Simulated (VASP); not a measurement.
# Sn3GeTe4 (P4/mmm) in VASP: single point with PBE

Aim: the single point of Sn3GeTe4 with PBE.

Program: VASP 6.6.1. These are calculated values, not measurements. Logs are shortened: lines on timing, memory, paths and dates and some standing lists are left out, and cuts for length are marked.

### 1 The cell of the first run

It takes space group P4/mmm (No. 123, tetragonal). Conventional cell: a = 4.472 Å, b = 4.472 Å, c = 12.624 Å, α = 90.00°, β = 90.00°, γ = 90.00°. Sn (site symmetry 4/mmm) has 6 Te at 3.16 to 3.26 Å within 4.2 Å. Within 4.1 Å of Sn (site symmetry 4mm) lie 6 Te at 3.12 to 3.19 Å. Ge (site symmetry 4/mmm) has 6 Te at 3.05 to 3.16 Å within 4.0 Å. Te (site symmetry 4mm) has 1 Ge at 3.05 Å and 5 Sn at 3.16 to 3.26 Å within 4.0 Å. Te (site symmetry 4/mmm) has 2 Sn at 3.12 Å and 4 Ge at 3.16 Å within 4.1 Å. Te (site symmetry 4/mmm) has 6 Sn at 3.16 to 3.19 Å within 4.2 Å.

### 2 Single point, PBE

Contents of INCAR:

```
PREC = Accurate
ENCUT = 520
EDIFF = 1E-6
ISMEAR = 0
SIGMA = 0.1
LREAL = F
LASPH = T
NELM = 100
ALGO = Normal
ISIF = 2
LWAVE = F
LCHARG = F
GGA = PE
NBANDS = 50
```

Contents of KPOINTS:

```
regular mesh
0
Gamma
  8 8 4
```

Contents of POSCAR:

```
Sn3GeTe4
1.0
    4.4718640682      0.0000000000      0.0000000000
    0.0000000000      4.4718640682      0.0000000000
    0.0000000000      0.0000000000     12.6235397448
Sn Ge Te
3 1 4
Direct
    0.0000000000      0.0000000000      0.0000000000
    0.5000000000      0.5000000000      0.2529187130
    0.5000000000      0.5000000000      0.7470812870
    0.0000000000      0.0000000000      0.5000000000
    0.0000000000      0.0000000000      0.2586063823
    0.5000000000      0.5000000000      0.5000000000
    0.0000000000      0.0000000000      0.7413936177
    0.5000000000      0.5000000000      0.0000000000
```

Potentials or basis: VASP PAW PBE potentials, release 64 (Sn_d, Ge_d, Te).

Command:

```console
$ cat potpaw_PBE.64/Sn_d/POTCAR potpaw_PBE.64/Ge_d/POTCAR potpaw_PBE.64/Te/POTCAR > POTCAR
$ mpirun -np 1 vasp_std > vasp.out
```

OUTCAR:

```text
PREC = Accurate
   ENCUT = 520
   EDIFF = 1E-6
   ISMEAR = 0
   LREAL = F
   LASPH = T
   NELM = 100
   ISIF = 2
   GGA = PE

 ion  position               nearest neighbor table
   1  0.000  0.000  0.000-   8 3.16   8 3.16   8 3.16   8 3.16   5 3.26   7 3.26
   2  0.500  0.500  0.253-   6 3.12   5 3.16   5 3.16   5 3.16   5 3.16   8 3.19
   3  0.500  0.500  0.747-   6 3.12   7 3.16   7 3.16   7 3.16   7 3.16   8 3.19
   4  0.000  0.000  0.500-   5 3.05   7 3.05   6 3.16   6 3.16   6 3.16   6 3.16
   5  0.000  0.000  0.259-   4 3.05   2 3.16   2 3.16   2 3.16   2 3.16   1 3.26
   6  0.500  0.500  0.500-   2 3.12   3 3.12   4 3.16   4 3.16   4 3.16   4 3.16
   7  0.000  0.000  0.741-   4 3.05   3 3.16   3 3.16   3 3.16   3 3.16   1 3.26
   8  0.500  0.500  0.000-   1 3.16   1 3.16   1 3.16   1 3.16   3 3.19   2 3.19

  LATTYP: Found a simple tetragonal cell.
 ALAT       =     4.4718640682
 C/A-ratio  =     2.8228809177

  Lattice vectors:

 A1 = (   4.4718640682,   0.0000000000,   0.0000000000)
 A2 = (   0.0000000000,   4.4718640682,   0.0000000000)
 A3 = (   0.0000000000,   0.0000000000,  12.6235397448)

Analysis of symmetry for initial positions (statically):
=====================================================================
 Subroutine PRICEL returns:
 Original cell was already a primitive cell.

 Routine SETGRP: Setting up the symmetry group for a
 simple tetragonal supercell.

 Subroutine GETGRP returns: Found 16 space group operations
 (whereof 16 operations were pure point group operations)
 out of a pool of 16 trial point group operations.

The static configuration has the point symmetry D_4h.

Analysis of symmetry for dynamics (positions and initial velocities):
=====================================================================
 Subroutine PRICEL returns:
 Original cell was already a primitive cell.

 Routine SETGRP: Setting up the symmetry group for a
 simple tetragonal supercell.

 Subroutine GETGRP returns: Found 16 space group operations
 (whereof 16 operations were pure point group operations)
 out of a pool of 16 trial point group operations.

The dynamic configuration has the point symmetry D_4h.

 Subroutine INISYM returns: Found 16 space group operations
 (whereof 16 operations are pure point group operations),
 and found     1 'primitive' translations

----------------------------------------------------------------------------------------

                                     Primitive cell

  volume of cell :     252.4401

  direct lattice vectors                    reciprocal lattice vectors
     4.471864068  0.000000000  0.000000000     0.223620393  0.000000000  0.000000000
     0.000000000  4.471864068  0.000000000     0.000000000  0.223620393  0.000000000
     0.000000000  0.000000000 12.623539745     0.000000000  0.000000000  0.079217083

  length of vectors
     4.471864068  4.471864068 12.623539745     0.223620393  0.223620393  0.079217083

  position of ions in fractional coordinates (direct lattice)
     0.000000000  0.000000000  0.000000000
     0.500000000  0.500000000  0.252918713
     0.500000000  0.500000000  0.747081287
     0.000000000  0.000000000  0.500000000
     0.000000000  0.000000000  0.258606382
     0.500000000  0.500000000  0.500000000
     0.000000000  0.000000000  0.741393618
     0.500000000  0.500000000  0.000000000

  ion indices of the primitive-cell ions
   primitive index   ion index
                 1           1
                 2           2
                 3           3
                 4           4
                 5           5
                 6           6
                 7           7
                 8           8

----------------------------------------------------------------------------------------

 KPOINTS: regular mesh

Automatic generation of k-mesh.
 Grid dimensions read from file:
 generate k-points for:    8    8    4

 Generating k-lattice:

  Cartesian coordinates                     Fractional coordinates (reciprocal lattice)
     0.027952549  0.000000000  0.000000000     0.125000000  0.000000000  0.000000000
     0.000000000  0.027952549  0.000000000     0.000000000  0.125000000  0.000000000
     0.000000000  0.000000000  0.019804271     0.000000000  0.000000000  0.250000000

  Length of vectors
     0.027952549  0.027952549  0.019804271

  Shift w.r.t. Gamma in fractional coordinates (k-lattice)
     0.000000000  0.000000000  0.000000000

 Subroutine IBZKPT returns following result:
 ===========================================

 Found     45 irreducible k-points:

 Following reciprocal coordinates:
            Coordinates               Weight
  0.000000  0.000000  0.000000      1.000000
  0.125000  0.000000  0.000000      4.000000
  0.250000  0.000000  0.000000      4.000000
  0.375000  0.000000  0.000000      4.000000
  0.500000  0.000000  0.000000      2.000000
  0.125000  0.125000  0.000000      4.000000
[... 16 lines left out ...]
  0.375000  0.125000  0.250000     16.000000
  0.500000  0.125000  0.250000      8.000000
 [... further k-points ...]
   k-points           NKPTS =     45   k-points in BZ     NKDIM =     45   number of bands    NBANDS=     50
   number of dos      NEDOS =    301   number of ions     NIONS =      8
   total plane-waves  NPLWV = 124416
   dimension x,y,z NGX =    36 NGY =   36 NGZ =   96
   dimension x,y,z NGXF=    72 NGYF=   72 NGZF=  192
   ions per type =               3   1   4
   NGX,Y,Z   is equivalent  to a cutoff of  13.38, 13.38, 12.64 a.u.
   NGXF,Y,Z  is equivalent  to a cutoff of  26.77, 26.77, 25.29 a.u.
 SYSTEM =  unknown system
   PREC   = accura    normal or accurate (medium, high low for compatibility)
   ISTART =      0    job   : 0-new  1-cont  2-samecut
   ICHARG =      2    charge: 1-file 2-atom 10-const
   ISPIN  =      1    spin polarized calculation?
   LNONCOLLINEAR =      F non collinear calculations
   LSORBIT =      F    spin-orbit coupling
   LASPH  =      T    aspherical Exc in radial PAW
   ENCUT  =  520.0 eV  38.22 Ry    6.18 a.u.   8.31  8.31 23.47*2*pi/ulx,y,z
   NELM   =    100;   NELMIN=  2; NELMDL= -5     # of ELM steps
   EDIFF  = 0.1E-05   stopping-criterion for ELM
   LREAL  =      F    real-space projection
   EDIFFG = 0.1E-04   stopping-criterion for IOM
   NSW    =      0    number of steps for IOM
   IBRION =     -1    ionic relax: 0-MD 1-quasi-New 2-CG
   NFREE  =      0    steps in history (QN), initial steepest desc. (CG)
   ISIF   =      2    stress and relaxation
   ISYM   =      2    0-nonsym 1-usesym 2-fastsym
   POTIM  = 0.5000    time-step for ionic-motion
   TEBEG  =    0.0;   TEEND  =   0.0 temperature during run
   PSTRESS=    0.0 pullay stress
   NELECT =      80.0000    total number of electrons
   NUPDOWN=      -1.0000    fix difference up-down
   EMIN   =  10.00;   EMAX   =-10.00  energy-range for DOS
   EFERMI =   0.00;   METHOD = LEGACY
   ISMEAR =     0;   SIGMA  =   0.10  broadening in eV -4-tet -1-fermi 0-gaus
   EFERMI_NEDOS =   21; number of points for ismear=-14 and -15
   IALGO  =     38    algorithm
   IMIX   =      4    mixing-type and parameters
     AMIX     =   0.40;   BMIX     =  1.00
     AMIX_MAG =   1.60;   BMIX_MAG =  1.00
  volume/ion in A,a.u.               =      31.56       212.94
  Fermi-wavevector in a.u.,A,eV,Ry     =   1.116140  2.109199 16.949713  1.245769
  Thomas-Fermi vector in A             =   2.252751
   LORBIT       =      0    0 simple, 1 ext, 2 COOP (PROOUT), +10 PAW based schemes
   GGA     = PE    functional components
   LHFCALC =     F    Hartree Fock is set to
   AEXX    =    0.0000 exact exchange contribution
   IVDW    =     0    specifies the selected vdW correction
   LEPSILON=     F    determine dielectric tensor
   LRPA    =     F    only Hartree local field effects (RPA)
 non-spin polarized calculation
 Gauss-broadening in eV      SIGMA  =   0.10
  energy-cutoff  :      520.00
  volume of cell :      252.44
 maximum number of plane-waves:      6848
 NGX is ok and might be reduce to    36
   NGX = 17   NGY = 17   NGZ = 47

 number of electron      79.9999991 magnetization

 Free energy of the ion-electron system (eV)
  ---------------------------------------------------
  ext. energy  EPLUGINS =         0.00000000
  ---------------------------------------------------
  free energy    TOTEN  =       -30.35853599 eV

  energy without entropy =      -30.35738303  energy(sigma->0) =      -30.35795951

 E-fermi :   6.3329     XC(G=0):  -9.3690

 val. band max:        6.0100248018   @ k =   0.5000   0.0000   0.0000
 cond. band min:       6.3406338645   @ k =   0.5000   0.0000   0.0000
 fundamental gap:      0.3306090627
 Fermi energy:         6.3328674695

 k-point     1 :       0.0000    0.0000    0.0000
  band No.  band energies     occupation
      1     -19.0663      2.00000
      2     -19.0659      2.00000
      3     -19.0606      2.00000
      4     -19.0584      2.00000
      5     -19.0584      2.00000
      6     -15.6419      2.00000
[... 42 lines left out ...]
     49      10.0482      0.00000
     50      10.1948      0.00000

 k-point     2 :       0.1250    0.0000    0.0000
  band No.  band energies     occupation
      1     -19.0664      2.00000
      2     -19.0657      2.00000
      3     -19.0605      2.00000
      4     -19.0584      2.00000
      5     -19.0584      2.00000
      6     -15.6413      2.00000
[... 42 lines left out ...]
     49       9.5437      0.00000
     50       9.6215      0.00000

 k-point     3 :       0.2500    0.0000    0.0000
  band No.  band energies     occupation
      1     -19.0666      2.00000
      2     -19.0654      2.00000
      3     -19.0603      2.00000
      4     -19.0585      2.00000
      5     -19.0583      2.00000
      6     -15.6399      2.00000
[... 42 lines left out ...]
     49       9.2347      0.00000
     50       9.3723      0.00000

 k-point     4 :       0.3750    0.0000    0.0000
  band No.  band energies     occupation
      1     -19.0669      2.00000
      2     -19.0651      2.00000
      3     -19.0601      2.00000
      4     -19.0586      2.00000
      5     -19.0583      2.00000
      6     -15.6388      2.00000
[... 999 lines left out ...]
 k-point    23 :       0.3750    0.1250    0.2500
  band No.  band energies     occupation
      1     -19.0671      2.00000
      2     -19.0650      2.00000
      3     -19.0601      2.00000
      4     -19.0586      2.00000
      5     -19.0584      2.00000
      6     -15.6381      2.00000
[... 42 lines left out ...]
     49       9.1973      0.00000
     50       9.5196      0.00000

 k-point    24 :       0.5000    0.1250    0.2500
  band No.  band energies     occupation
      1     -19.0672      2.00000
      2     -19.0649      2.00000
      3     -19.0600      2.00000
      4     -19.0587      2.00000
      5     -19.0584      2.00000
      6     -15.6377      2.00000
[... 42 lines left out ...]
     49       8.7075      0.00000
     50       8.8307      0.00000

 [... further k-points ...]

------------------------ aborting loop because EDIFF is reached ----------------------------------------

  FORCE on cell =-STRESS in cart. coord.  units (eV):
  Direction    XX          YY          ZZ          XY          YZ          ZX
  --------------------------------------------------------------------------------------
  -------------------------------------------------------------------------------------
  Total       -0.0900384     -0.0900384      0.0064905      0.0000000      0.0000000      0.0000000
  in kB       -0.5714521     -0.5714521      0.0411938      0.0000000      0.0000000      0.0000000
  external PRESSURE =      -0.3672368 kB  Pullay stress =       0.0000000 kB

 VOLUME and BASIS-vectors are now :
 -----------------------------------------------------------------------------
  energy-cutoff  :      520.00
  volume of cell :      252.44
      direct lattice vectors                 reciprocal lattice vectors
     4.471864068  0.000000000  0.000000000     0.223620393  0.000000000  0.000000000
     0.000000000  4.471864068  0.000000000     0.000000000  0.223620393  0.000000000
     0.000000000  0.000000000 12.623539745     0.000000000  0.000000000  0.079217083

 POSITION                                       TOTAL-FORCE (eV/Angst)
 -----------------------------------------------------------------------------------
      0.00000      0.00000      0.00000         0.000000      0.000000      0.000000
      2.23593      2.23593      3.19273         0.000000     -0.000000      0.004133
      2.23593      2.23593      9.43081         0.000000     -0.000000     -0.004133
      0.00000      0.00000      6.31177         0.000000      0.000000      0.000000
      0.00000      0.00000      3.26453        -0.000000      0.000000     -0.006127
      2.23593      2.23593      6.31177         0.000000      0.000000      0.000000
      0.00000      0.00000      9.35901         0.000000      0.000000      0.006127
      2.23593      2.23593      0.00000         0.000000      0.000000      0.000000
 -----------------------------------------------------------------------------------
    total drift:                                0.000000      0.000000      0.000000

  FREE ENERGIE OF THE ION-ELECTRON SYSTEM (eV)
  ---------------------------------------------------
  free  energy   TOTEN  =       -30.3585359850 eV

  energy  without entropy=      -30.3573830287  energy(sigma->0) =      -30.35795951
```

Wall time 5.1 min (1 thread of Intel Xeon Platinum 8559C (Emerald Rapids), shared host); peak memory 0.66 GiB.

What came out:

- Free energy: -30.3585 eV
- Pressure: 0.0 GPa
- Largest force: 0.006 eV/Å

Forces in eV/Å, atoms in the order of the input:
```
Sn   0.000  0.000  0.000
Sn   0.000  0.000  0.004
Sn   0.000  0.000 -0.004
Ge   0.000  0.000  0.000
Te   0.000  0.000 -0.006
Te   0.000  0.000  0.000
Te   0.000  0.000  0.006
Te   0.000  0.000  0.000
```

Caveat: spin-orbit coupling is left out, which moves the levels of the heavy elements.
